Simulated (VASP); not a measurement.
# NdMo (Pm-3m) in VASP: a series of runs

The runs below take NdMo through relaxation of cell and atoms, single point, with PBE.

Program: VASP 6.6.1. These are calculated values, not measurements. Logs are shortened: lines on timing, memory, paths and dates and some standing lists are left out, and cuts for length are marked.

### Step 1. The cell of the first run

The structure is cubic, space group Pm-3m (No. 221). Conventional cell: a = 3.591 Å, b = 3.591 Å, c = 3.591 Å, α = 90.00°, β = 90.00°, γ = 90.00°. Within 4.1 Å of Nd (site symmetry m-3m) lie 8 Mo at 3.11 Å and 6 Nd at 3.59 Å. Within 4.1 Å of Mo (site symmetry m-3m) lie 8 Nd at 3.11 Å and 6 Mo at 3.59 Å.

The cell was generated, and may not be a known phase.

### Step 2. Relaxation of cell and atoms, PBE

File INCAR:

```
SYSTEM = NdMo
ALGO = Normal ; EDIFF = 1E-7
EDIFFG = -0.08 ; ENCUT = 500
GGA = PE ; GGA_COMPAT = .False.
IBRION = 2 ; ISIF = 3
ISMEAR = 0 ; LASPH = .True.
LCHARG = .False. ; LMAXMIX = 6
LREAL = .False. ; LWAVE = .False.
NELM = 200 ; NELMIN = 4
NSW = 36 ; PREC = Accurate
SIGMA = 0.2
```

File KPOINTS:

```
k-points
0
Gamma
  5 5 5
  0 0 0
```

File POSCAR:

```
NdMo
1.0
    3.5913304500      0.0000000000      0.0000000000
    0.0000000000      3.5913304500      0.0000000000
    0.0000000000      0.0000000000      3.5913304500
Nd Mo
1 1
Direct
    0.0000000000      0.0000000000      0.0000000000
    0.5000000000      0.5000000000      0.5000000000
```

Potentials or basis: VASP PAW PBE potentials, release 64 (Nd_3, Mo_sv), 4f in core.

Started as:

```console
$ cat potpaw_PBE.64/Nd_3/POTCAR potpaw_PBE.64/Mo_sv/POTCAR > POTCAR
$ mpirun -np 1 vasp_std > vasp.out
```

OUTCAR:

```text
SYSTEM = NdMo
   EDIFF = 1E-7
   EDIFFG = -0.08
   ENCUT = 500
   GGA = PE
   IBRION = 2
   ISIF = 3
   ISMEAR = 0
   LASPH = .True.
   LREAL = .False.
   NELM = 200
   NELMIN = 4
   NSW = 36
   PREC = Accurate

 ion  position               nearest neighbor table
   1  0.000  0.000  0.000-   2 3.11   2 3.11   2 3.11   2 3.11   2 3.11   2 3.11   2 3.11   2 3.11

   2  0.500  0.500  0.500-   1 3.11   1 3.11   1 3.11   1 3.11   1 3.11   1 3.11   1 3.11   1 3.11

  LATTYP: Found a simple cubic cell.
 ALAT       =     3.5913304500

  Lattice vectors:

 A1 = (   3.5913304500,   0.0000000000,   0.0000000000)
 A2 = (   0.0000000000,   3.5913304500,   0.0000000000)
 A3 = (   0.0000000000,   0.0000000000,   3.5913304500)

Analysis of symmetry for initial positions (statically):
=====================================================================
 Subroutine PRICEL returns:
 Original cell was already a primitive cell.

 Routine SETGRP: Setting up the symmetry group for a
 simple cubic supercell.

 Subroutine GETGRP returns: Found 48 space group operations
 (whereof 48 operations were pure point group operations)
 out of a pool of 48 trial point group operations.

The static configuration has the point symmetry O_h .

Analysis of symmetry for dynamics (positions and initial velocities):
=====================================================================
 Subroutine PRICEL returns:
 Original cell was already a primitive cell.

 Routine SETGRP: Setting up the symmetry group for a
 simple cubic supercell.

 Subroutine GETGRP returns: Found 48 space group operations
 (whereof 48 operations were pure point group operations)
 out of a pool of 48 trial point group operations.

The dynamic configuration has the point symmetry O_h .

 Subroutine INISYM returns: Found 48 space group operations
 (whereof 48 operations are pure point group operations),
 and found     1 'primitive' translations

----------------------------------------------------------------------------------------

                                     Primitive cell

  volume of cell :      46.3197

  direct lattice vectors                    reciprocal lattice vectors
     3.591330450  0.000000000  0.000000000     0.278448339  0.000000000  0.000000000
     0.000000000  3.591330450  0.000000000     0.000000000  0.278448339  0.000000000
     0.000000000  0.000000000  3.591330450     0.000000000  0.000000000  0.278448339

[... 68 lines left out ...]
   EDIFF  = 0.1E-06   stopping-criterion for ELM
   LREAL  =      F    real-space projection
   EDIFFG = -.8E-01   stopping-criterion for IOM
   NSW    =     36    number of steps for IOM
   IBRION =      2    ionic relax: 0-MD 1-quasi-New 2-CG
   NFREE  =      1    steps in history (QN), initial steepest desc. (CG)
   ISIF   =      3    stress and relaxation
   ISYM   =      2    0-nonsym 1-usesym 2-fastsym
   POTIM  = 0.5000    time-step for ionic-motion
   TEBEG  =    0.0;   TEEND  =   0.0 temperature during run
   PSTRESS=    0.0 pullay stress
   NELECT =      25.0000    total number of electrons
   NUPDOWN=      -1.0000    fix difference up-down
   EMIN   =  10.00;   EMAX   =-10.00  energy-range for DOS
   EFERMI =   0.00;   METHOD = LEGACY
   ISMEAR =     0;   SIGMA  =   0.20  broadening in eV -4-tet -1-fermi 0-gaus
   EFERMI_NEDOS =   21; number of points for ismear=-14 and -15
   IALGO  =     38    algorithm
   IMIX   =      4    mixing-type and parameters
     AMIX     =   0.40;   BMIX     =  1.00
     AMIX_MAG =   1.60;   BMIX_MAG =  1.00
  volume/ion in A,a.u.               =      23.16       156.29
  Fermi-wavevector in a.u.,A,eV,Ry     =   1.332906  2.518827 24.172627  1.776638
  Thomas-Fermi vector in A             =   2.461805
   LORBIT       =      0    0 simple, 1 ext, 2 COOP (PROOUT), +10 PAW based schemes
   GGA     = PE    functional components
   LHFCALC =     F    Hartree Fock is set to
   AEXX    =    0.0000 exact exchange contribution
   IVDW    =     0    specifies the selected vdW correction
   LEPSILON=     F    determine dielectric tensor
   LRPA    =     F    only Hartree local field effects (RPA)
 conjugate gradient relaxation of ions
 non-spin polarized calculation
 Gauss-broadening in eV      SIGMA  =   0.20
  energy-cutoff  :      500.00
  volume of cell :       46.32
 maximum number of plane-waves:      1189
 NGX is ok and might be reduce to    28

 number of electron      24.9999997 magnetization

 Free energy of the ion-electron system (eV)
  ---------------------------------------------------
  ext. energy  EPLUGINS =         0.00000000
  ---------------------------------------------------
  free energy    TOTEN  =       -14.06013583 eV

  energy without entropy =      -13.96589002  energy(sigma->0) =      -14.01301292

 E-fermi :   6.3405     XC(G=0): -11.3727

 val. band max:        6.3352370663   @ k =   0.4000   0.2000   0.2000
 cond. band min:       6.3860337059   @ k =   0.4000   0.2000   0.0000
 fundamental gap:      0.0507966396
 Fermi energy:         6.3404835815

 k-point     1 :       0.0000    0.0000    0.0000
  band No.  band energies     occupation
      1     -53.9880      2.00000
      2     -30.3486      2.00000
      3     -28.0700      2.00000
      4     -28.0700      2.00000
      5     -28.0700      2.00000
      6     -11.2675      2.00000
[... 167 lines left out ...]
      3     -28.1165      2.00000
      4     -28.1165      2.00000
      5     -28.1161      2.00000
      6     -11.8315      2.00000
[... 8 lines left out ...]
     15       8.4751      0.00000
     16       8.4751      0.00000

------------------------ aborting loop because EDIFF is reached ----------------------------------------

  FORCE on cell =-STRESS in cart. coord.  units (eV):
  Direction    XX          YY          ZZ          XY          YZ          ZX
  --------------------------------------------------------------------------------------
  -------------------------------------------------------------------------------------
  Total       -0.1103358     -0.1103358     -0.1103358     -0.0000000      0.0000000      0.0000000
  in kB       -3.8164613     -3.8164613     -3.8164613     -0.0000000      0.0000000      0.0000000
  external PRESSURE =      -3.8164613 kB  Pullay stress =       0.0000000 kB

 VOLUME and BASIS-vectors are now :
 -----------------------------------------------------------------------------
  energy-cutoff  :      500.00
  volume of cell :       46.32
      direct lattice vectors                 reciprocal lattice vectors
     3.591330450  0.000000000  0.000000000     0.278448339  0.000000000  0.000000000
     0.000000000  3.591330450  0.000000000     0.000000000  0.278448339  0.000000000
     0.000000000  0.000000000  3.591330450     0.000000000  0.000000000  0.278448339

 POSITION                                       TOTAL-FORCE (eV/Angst)
 -----------------------------------------------------------------------------------
      0.00000      0.00000      0.00000         0.000000      0.000000      0.000000
      1.79567      1.79567      1.79567         0.000000      0.000000      0.000000
 -----------------------------------------------------------------------------------
    total drift:                                0.000000      0.000000      0.000000

  FREE ENERGIE OF THE ION-ELECTRON SYSTEM (eV)
  ---------------------------------------------------
  free  energy   TOTEN  =       -14.0601358257 eV

  energy  without entropy=      -13.9658900238  energy(sigma->0) =      -14.01301292

 reached required accuracy - stopping structural energy minimisation
```

Wall time 7.7 s (1 thread of Intel Xeon Platinum 8488C (Sapphire Rapids), shared host); peak memory 0.15 GiB.

Results:

```
Free energy             : -14.0601 eV
Pressure after relaxing : -0.4 GPa
Band gap on the k mesh  : zero (an odd number of electrons rules out a gap without spin polarisation)
```

Final structure:
```yaml
crystal:
  lattice:
    - [3.59133, 0.00000, 0.00000]
    - [0.00000, 3.59133, 0.00000]
    - [0.00000, 0.00000, 3.59133]
  atoms:
    - { symbol: Nd, position: [0.00000, 0.00000, 0.00000] }
    - { symbol: Mo, position: [0.50000, 0.50000, 0.50000] }
```

Levels at points of the mesh, in eV from the Fermi level:
```
           k point  band 9  band 10  band 11  band 12  band 13  band 14  band 15  band 16
(0.00, 0.00, 0.00)   -4.60    -2.88    -2.88     0.19     0.19     0.19     3.44     3.44
```

Caveat: the relaxation stopped at its first step, so nothing moved; spin-orbit coupling is left out, which moves the levels of the heavy elements; the 4f electrons are frozen in the core, so they carry no moment and show no levels. Spin polarisation is off, so any magnetic state and its effect on volume and gap are missing.

### Step 3. Relaxation of cell and atoms, PBE

This run uses another cell than the first one, of 23.41 Å³/atom.

File INCAR:

```
SYSTEM = NdMo
ALGO     = Normal         ! electronic algorithm
EDIFF    = 1E-7           ! SCF threshold, eV
EDIFFG   = -0.08          ! ionic threshold
ENCUT    = 500            ! plane-wave cutoff, eV
GGA      = PE             ! functional
GGA_COMPAT= .False.      
IBRION   = 2              ! ionic algorithm
ISIF     = 3              ! what is computed and relaxed
ISMEAR   = 0              ! smearing method
LASPH    = .True.         ! aspherical terms in the spheres
LCHARG   = .False.        ! write CHGCAR
LMAXMIX  = 6              ! l up to which the mixer works
LREAL    = .False.        ! projectors in reciprocal space
LWAVE    = .False.        ! write WAVECAR
NELM     = 200            ! most SCF steps
NELMIN   = 4            
NSW      = 36             ! ionic steps
PREC     = Accurate       ! precision mode
SIGMA    = 0.2            ! smearing width, eV
```

KPOINTS is that of step 2.

File POSCAR:

```
NdMo
1.0
    3.6044584900      0.0000000000      0.0000000000
    0.0000000000      3.6044584900      0.0000000000
    0.0000000000      0.0000000000      3.6044584900
Nd Mo
1 1
Direct
    0.5000000000      0.5000000000      0.5000000000
    0.0000000000      0.0000000000      0.0000000000
```

Potentials or basis: VASP PAW PBE potentials, release 64 (Nd_3, Mo_sv), 4f in core.

Started as:

```console
$ cat potpaw_PBE.64/Nd_3/POTCAR potpaw_PBE.64/Mo_sv/POTCAR > POTCAR
$ mpirun -np 1 vasp_std > vasp.out
```

Run time: 17 s. Hardware: 1 thread of Intel Xeon Platinum 8488C (Sapphire Rapids), shared host; peak memory 0.17 GiB.

The run converged. Its results:

| Item | Value |
| --- | --- |
| Free energy | -14.0605 eV |
| Relaxed volume | 23.05 Å³/atom |
| Relaxed cell | a = 3.586 Å, b = 3.586 Å, c = 3.586 Å, α = 90.00°, β = 90.00°, γ = 90.00° |
| Space group after relaxing (to 0.1 Å) | Pm-3m (No. 221) |
| Energy gained by relaxing | 1.4 meV/atom |
| Ionic steps | 3 |
| Pressure after relaxing | 0.0 GPa |
| Band gap on the k mesh | zero (an odd number of electrons rules out a gap without spin polarisation) |

The path:
```csv
step,energy change (eV),largest force (eV/Å),pressure (GPa),volume (Å³)
1,0.0000,0.0000,-1.26,46.83
2,-0.0014,0.0000,0.94,45.59
3,-0.0029,0.0000,0.00,46.10
```

Final structure:
```yaml
crystal:
  lattice:
    - [3.58574, 0.00000, 0.00000]
    - [0.00000, 3.58574, 0.00000]
    - [0.00000, 0.00000, 3.58574]
  atoms:
    - { symbol: Nd, position: [0.50000, 0.50000, 0.50000] }
    - { symbol: Mo, position: [0.00000, 0.00000, 0.00000] }
```

Levels at points of the mesh, in eV from the Fermi level:
```
           k point  band 8  band 9  band 10  band 11  band 12  band 13  band 14  band 15  band 16
(0.00, 0.00, 0.00)  -17.60   -4.60    -2.90    -2.90     0.18     0.18     0.18     3.45     3.45
```

Caveat: spin-orbit coupling is left out, which moves the levels of the heavy elements; the 4f electrons are frozen in the core, so they carry no moment and show no levels.

### Step 4. Single point, PBE

This run uses another cell than the first one, of 22.98 Å³/atom.

File INCAR:

```
  ALGO = Normal
  EDIFF = 1E-6
  ENCUT = 600
  GGA = PE
  GGA_COMPAT = F
  ISIF = 2
  ISMEAR = 0
  LASPH = T
  LCHARG = F
  LMAXMIX = 6
  LREAL = F
  LWAVE = F
  NBANDS = 21
  NELM = 200
  PREC = Accurate
  SIGMA = 0.2
```

File KPOINTS:

```
k-points
0
Gamma
  5 5 5
```

File POSCAR:

```
NdMo
1.0
    3.5818558635      0.0000000000      0.0000000000
    0.0000000000      3.5818558635      0.0000000000
    0.0000000000      0.0000000000      3.5818558635
Nd Mo
1 1
Direct
    0.5000000000      0.5000000000      0.5000000000
    0.0000000000      0.0000000000      0.0000000000
```

Potentials or basis: VASP PAW PBE potentials, release 64 (Nd, Mo_sv).

Started as:

```console
$ cat potpaw_PBE.64/Nd/POTCAR potpaw_PBE.64/Mo_sv/POTCAR > POTCAR
$ mpirun -np 1 vasp_std > vasp.out
```

It took 30 s on 1 thread of Intel Xeon 8481C, shared host; peak memory 0.18 GiB.

It converged, with:

* Free energy: -15.0194 eV
* Pressure: -10.5 GPa
* Band gap on the k mesh: zero (bands 14 and 15 overlap by 0.20 eV)

Levels at points of the mesh, in eV from the Fermi level:
| k point | band 10 | band 11 | band 12 | band 13 | band 14 | band 15 | band 16 | band 17 | band 18 | band 19 |
| --- | --- | --- | --- | --- | --- | --- | --- | --- | --- | --- |
| (0.00, 0.00, 0.00) | -2.74 | -2.74 | 0.18 | 0.18 | 0.18 | 0.19 | 0.19 | 0.19 | 0.27 | 0.31 |

Caveat: the highest band is partly filled, so the run has too few bands; the cell stands under tension; spin-orbit coupling is left out, which moves the levels of the heavy elements; semilocal functionals describe open f shells poorly, which spoils levels, moments and volumes. Spin polarisation is off, so any magnetic state and its effect on volume and gap are missing.

### Step 5. The runs side by side

| task | potentials or basis | cell | cutoff (eV) | gap on the mesh (eV) | pressure (GPa) |
| --- | --- | --- | --- | --- | --- |
| relaxation of cell and atoms | VASP PAW PBE potentials, release 64 (Nd_3, Mo_sv), 4f in core | relaxed from a = 3.591 Å, 2 atoms | 500 | none | -0.4 |
| relaxation of cell and atoms | VASP PAW PBE potentials, release 64 (Nd_3, Mo_sv), 4f in core | relaxed from a = 3.604 Å, 2 atoms | 500 | none | 0.0 |
| single point | VASP PAW PBE potentials, release 64 (Nd, Mo_sv) | a = 3.582 Å, 2 atoms | 600 | none | -10.5 |

Alike in all rows: level PBE; no spin polarisation; k mesh 5 × 5 × 5; smearing gaussian 0.2 eV.

Caveats: spin-orbit coupling is left out, which moves the levels of the heavy elements; the 4f electrons are frozen in the core, so they carry no moment and show no levels (at least some runs); the relaxation stopped at its first step, so nothing moved (at least some runs); the highest band is partly filled, so the run has too few bands (at least some runs); the cell stands under tension (at least some runs); semilocal functionals describe open f shells poorly, which spoils levels, moments and volumes (at least some runs).

Absolute energies hang on the potentials; compare differences alone.

The gap in the log of VASP goes by the Fermi energy; the results here count the filled bands.